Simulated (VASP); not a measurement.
# Ge (Fm-3m) in VASP: relaxation of cell and atoms with PBEsol

Aim: the relaxation of cell and atoms of Ge with PBEsol.

Everything below comes from runs of VASP 6.6.1. Logs are shortened: lines on timing, memory, paths and dates and some standing lists are left out, and cuts for length are marked.

## (1) The cell of the first run

Symmetry: Fm-3m, No. 225, cubic system. Conventional cell: a = 4.198 Å, b = 4.198 Å, c = 4.198 Å, α = 90.00°, β = 90.00°, γ = 90.00°. Ge (site symmetry m-3m) has 12 Ge at 2.97 Å within 3.9 Å.

This isn't the form of Ge at room conditions, which is diamond.

## (2) Relaxation of cell and atoms, PBEsol

INCAR

```
PREC = Accurate ; ENCUT = 600
EDIFF = 1E-6 ; ISMEAR = 0
SIGMA = 0.1 ; LREAL = F
LASPH = T ; NELM = 100
ALGO = Normal ; ISIF = 3
LWAVE = F ; LCHARG = F
GGA = PS ; IBRION = 2
NSW = 80 ; EDIFFG = -0.01
```

KPOINTS

```
Automatic mesh
0
Gamma
  18 18 18
```

POSCAR

```
Ge
1.0
    0.0000000000      2.0990276924      2.0990276924
    2.0990276924      0.0000000000      2.0990276924
    2.0990276924      2.0990276924      0.0000000000
Ge
1
Direct
    0.0000000000      0.0000000000      0.0000000000
```

Potentials or basis: VASP PAW PBE potentials, release 64 (Ge_d).

The run is started by

```bash
$ cat potpaw_PBE.64/Ge_d/POTCAR > POTCAR
$ mpirun -np 1 vasp_std > vasp.out
```

OUTCAR:

```text
PREC = Accurate
   ENCUT = 600
   EDIFF = 1E-6
   ISMEAR = 0
   LREAL = F
   LASPH = T
   NELM = 100
   ISIF = 3
   GGA = PS
   IBRION = 2
   NSW = 80
   EDIFFG = -0.01

 ion  position               nearest neighbor table
   1  0.000  0.000  0.000-

  LATTYP: Found a face centered cubic cell.
 ALAT       =     4.1980553848

  Lattice vectors:

 A1 = (   0.0000000000,   2.0990276924,   2.0990276924)
 A2 = (   2.0990276924,   0.0000000000,   2.0990276924)
 A3 = (   2.0990276924,   2.0990276924,   0.0000000000)

Analysis of symmetry for initial positions (statically):
=====================================================================
 Subroutine PRICEL returns:
 Original cell was already a primitive cell.

 Routine SETGRP: Setting up the symmetry group for a
 face centered cubic supercell.

 Subroutine GETGRP returns: Found 48 space group operations
 (whereof 48 operations were pure point group operations)
 out of a pool of 48 trial point group operations.

The static configuration has the point symmetry O_h .

Analysis of symmetry for dynamics (positions and initial velocities):
=====================================================================
 Subroutine PRICEL returns:
 Original cell was already a primitive cell.

 Routine SETGRP: Setting up the symmetry group for a
 face centered cubic supercell.

 Subroutine GETGRP returns: Found 48 space group operations
 (whereof 48 operations were pure point group operations)
 out of a pool of 48 trial point group operations.

The dynamic configuration has the point symmetry O_h .

 Subroutine INISYM returns: Found 48 space group operations
 (whereof 48 operations are pure point group operations),
 and found     1 'primitive' translations

----------------------------------------------------------------------------------------

                                     Primitive cell

  volume of cell :      18.4963

  direct lattice vectors                    reciprocal lattice vectors
     0.000000000  2.099027692  2.099027692    -0.238205528  0.238205528  0.238205528
     2.099027692  0.000000000  2.099027692     0.238205528 -0.238205528  0.238205528
     2.099027692  2.099027692  0.000000000     0.238205528  0.238205528 -0.238205528

  length of vectors
     2.968473430  2.968473430  2.968473430     0.412584077  0.412584077  0.412584077

  position of ions in fractional coordinates (direct lattice)
     0.000000000  0.000000000  0.000000000

  ion indices of the primitive-cell ions
   primitive index   ion index
                 1           1

----------------------------------------------------------------------------------------

 KPOINTS: Automatic mesh

Automatic generation of k-mesh.
 Grid dimensions read from file:
 generate k-points for:   18   18   18

 Generating k-lattice:

  Cartesian coordinates                     Fractional coordinates (reciprocal lattice)
    -0.013233640  0.013233640  0.013233640     0.055555556  0.000000000  0.000000000
     0.013233640 -0.013233640  0.013233640     0.000000000  0.055555556  0.000000000
     0.013233640  0.013233640 -0.013233640     0.000000000  0.000000000  0.055555556

  Length of vectors
     0.022921338  0.022921338  0.022921338

  Shift w.r.t. Gamma in fractional coordinates (k-lattice)
     0.000000000  0.000000000  0.000000000

 Subroutine IBZKPT returns following result:
 ===========================================

 Found    195 irreducible k-points:

[... 48 lines left out ...]
   NSW    =     80    number of steps for IOM
   IBRION =      2    ionic relax: 0-MD 1-quasi-New 2-CG
   NFREE  =      1    steps in history (QN), initial steepest desc. (CG)
   ISIF   =      3    stress and relaxation
   ISYM   =      2    0-nonsym 1-usesym 2-fastsym
   POTIM  = 0.5000    time-step for ionic-motion
   TEBEG  =    0.0;   TEEND  =   0.0 temperature during run
   PSTRESS=    0.0 pullay stress
   NELECT =      14.0000    total number of electrons
   NUPDOWN=      -1.0000    fix difference up-down
   EMIN   =  10.00;   EMAX   =-10.00  energy-range for DOS
   EFERMI =   0.00;   METHOD = LEGACY
   ISMEAR =     0;   SIGMA  =   0.10  broadening in eV -4-tet -1-fermi 0-gaus
   EFERMI_NEDOS =   21; number of points for ismear=-14 and -15
   IALGO  =     38    algorithm
   IMIX   =      4    mixing-type and parameters
     AMIX     =   0.40;   BMIX     =  1.00
     AMIX_MAG =   1.60;   BMIX_MAG =  1.00
  volume/ion in A,a.u.               =      18.50       124.82
  Fermi-wavevector in a.u.,A,eV,Ry     =   1.491956  2.819388 30.285652  2.225933
  Thomas-Fermi vector in A             =   2.604545
   LORBIT       =      0    0 simple, 1 ext, 2 COOP (PROOUT), +10 PAW based schemes
   GGA     = PS    functional components
   LHFCALC =     F    Hartree Fock is set to
   AEXX    =    0.0000 exact exchange contribution
   IVDW    =     0    specifies the selected vdW correction
   LEPSILON=     F    determine dielectric tensor
   LRPA    =     F    only Hartree local field effects (RPA)
 conjugate gradient relaxation of ions
 non-spin polarized calculation
 Gauss-broadening in eV      SIGMA  =   0.10
  energy-cutoff  :      600.00
  volume of cell :       18.50
 maximum number of plane-waves:       636
   NGX = 11   NGY = 11   NGZ = 11

--------------------------------------- Ionic step        1  -------------------------------------------

 number of electron      13.9999991 magnetization

 Free energy of the ion-electron system (eV)
  ---------------------------------------------------
  ext. energy  EPLUGINS =         0.00000000
  ---------------------------------------------------
  free energy    TOTEN  =        -4.65611354 eV

  energy without entropy =       -4.65247313  energy(sigma->0) =       -4.65429333

------------------------ aborting loop because EDIFF is reached ----------------------------------------

  FORCE on cell =-STRESS in cart. coord.  units (eV):
  Direction    XX          YY          ZZ          XY          YZ          ZX
  --------------------------------------------------------------------------------------
  -------------------------------------------------------------------------------------
  Total        0.0329002      0.0329002      0.0329002      0.0000000      0.0000000     -0.0000000
  in kB        2.8498715      2.8498715      2.8498715      0.0000000      0.0000000     -0.0000000
  external PRESSURE =       2.8498715 kB  Pullay stress =       0.0000000 kB

 VOLUME and BASIS-vectors are now :
 -----------------------------------------------------------------------------
  energy-cutoff  :      600.00
  volume of cell :       18.50
      direct lattice vectors                 reciprocal lattice vectors
     0.000000000  2.099027692  2.099027692    -0.238205528  0.238205528  0.238205528
     2.099027692  0.000000000  2.099027692     0.238205528 -0.238205528  0.238205528
     2.099027692  2.099027692  0.000000000     0.238205528  0.238205528 -0.238205528

 POSITION                                       TOTAL-FORCE (eV/Angst)
 -----------------------------------------------------------------------------------
      0.00000      0.00000      0.00000         0.000000     -0.000000      0.000000
 -----------------------------------------------------------------------------------
    total drift:                               -0.000000      0.000000      0.000000

  FREE ENERGIE OF THE ION-ELECTRON SYSTEM (eV)
  ---------------------------------------------------
  free  energy   TOTEN  =        -4.6561135422 eV

  energy  without entropy=       -4.6524731251  energy(sigma->0) =       -4.65429333

--------------------------------------- Ionic step        2  -------------------------------------------

 number of electron      13.9999993 magnetization

 Free energy of the ion-electron system (eV)
  ---------------------------------------------------
  ext. energy  EPLUGINS =         0.00000000
  ---------------------------------------------------
  free energy    TOTEN  =        -4.65622111 eV

  energy without entropy =       -4.65267082  energy(sigma->0) =       -4.65444597

 E-fermi :   6.8540     XC(G=0): -11.5114

 val. band max:        6.8370516830   @ k =  -0.3333   0.2778   0.0556
 cond. band min:       6.8615116268   @ k =  -0.3889   0.3333   0.1667
 fundamental gap:      0.0244599437
 Fermi energy:         6.8540327819

 k-point     1 :       0.0000    0.0000    0.0000
  band No.  band energies     occupation
      1     -17.8177      2.00000
      2     -17.8177      2.00000
      3     -17.8177      2.00000
      4     -17.7652      2.00000
      5     -17.7652      2.00000
      6      -6.4872      2.00000
      7      15.9557      0.00000
      8      15.9557      0.00000
      9      15.9557      0.00000
     10      21.0069      0.00000
     11      21.0069      0.00000
[... 309 lines left out ...]
 k-point    24 :      -0.2222    0.0556    0.0000
  band No.  band energies     occupation
      1     -17.8185      2.00000
      2     -17.8027      2.00000
      3     -17.8020      2.00000
      4     -17.7604      2.00000
      5     -17.7473      2.00000
      6      -4.9553      2.00000
      7       8.4492      0.00000
      8      13.3572      0.00000
      9      15.1983      0.00000
     10      19.5943      0.00000
     11      21.2869      0.00000

 [... further k-points ...]

------------------------ aborting loop because EDIFF is reached ----------------------------------------

  FORCE on cell =-STRESS in cart. coord.  units (eV):
  Direction    XX          YY          ZZ          XY          YZ          ZX
  --------------------------------------------------------------------------------------
  -------------------------------------------------------------------------------------
  Total        0.0067639      0.0067639      0.0067639     -0.0000000      0.0000000     -0.0000000
  in kB        0.5831215      0.5831215      0.5831215     -0.0000000      0.0000000     -0.0000000
  external PRESSURE =       0.5831215 kB  Pullay stress =       0.0000000 kB

 VOLUME and BASIS-vectors are now :
 -----------------------------------------------------------------------------
  energy-cutoff  :      600.00
  volume of cell :       18.58
      direct lattice vectors                 reciprocal lattice vectors
     0.000000000  2.102359259  2.102359259    -0.237828049  0.237828049  0.237828049
     2.102359259  0.000000000  2.102359259     0.237828049 -0.237828049  0.237828049
     2.102359259  2.102359259  0.000000000     0.237828049  0.237828049 -0.237828049

 POSITION                                       TOTAL-FORCE (eV/Angst)
 -----------------------------------------------------------------------------------
      2.10236      4.20472      2.10236        -0.000000     -0.000000     -0.000000
 -----------------------------------------------------------------------------------
    total drift:                               -0.000000     -0.000000      0.000000

  FREE ENERGIE OF THE ION-ELECTRON SYSTEM (eV)
  ---------------------------------------------------
  free  energy   TOTEN  =        -4.6562211080 eV

  energy  without entropy=       -4.6526708241  energy(sigma->0) =       -4.65444597

 reached required accuracy - stopping structural energy minimisation
```

Run time: 28 s. Hardware: 1 thread of Intel Xeon Platinum 8259CL at 2.50GHz (Skylake/Cascade Lake), shared host; peak memory 0.18 GiB.

What came out:

| Property | Result |
| --- | --- |
| Free energy | -4.6562 eV |
| Relaxed volume | 18.58 Å³/atom |
| Relaxed cell | a = 2.973 Å, b = 2.973 Å, c = 2.973 Å, α = 60.00°, β = 60.00°, γ = 60.00° |
| Space group after relaxing (to 0.1 Å) | Fm-3m (No. 225) |
| Energy gained by relaxing | 0.1 meV/atom |
| Ionic steps | 2 |
| Pressure after relaxing | 0.1 GPa |
| Band gap on the k mesh | zero (bands 7 and 8 overlap by 11.51 eV) |

Step by step:
| step | energy change (eV) | largest force (eV/Å) | pressure (GPa) | volume (Å³) |
| --- | --- | --- | --- | --- |
| 1 | 0.0000 | 0.0000 | 0.28 | 18.50 |
| 2 | -0.0001 | 0.0000 | 0.06 | 18.58 |

Final structure:
```
CELL_PARAMETERS angstrom
0.00000 2.10236 2.10236
2.10236 0.00000 2.10236
2.10236 2.10236 0.00000
ATOMIC_POSITIONS crystal
Ge 0.00000 0.00000 0.00000
```

Caveat: the PAW data sets were made with another functional, which shifts forces and pressure a little.
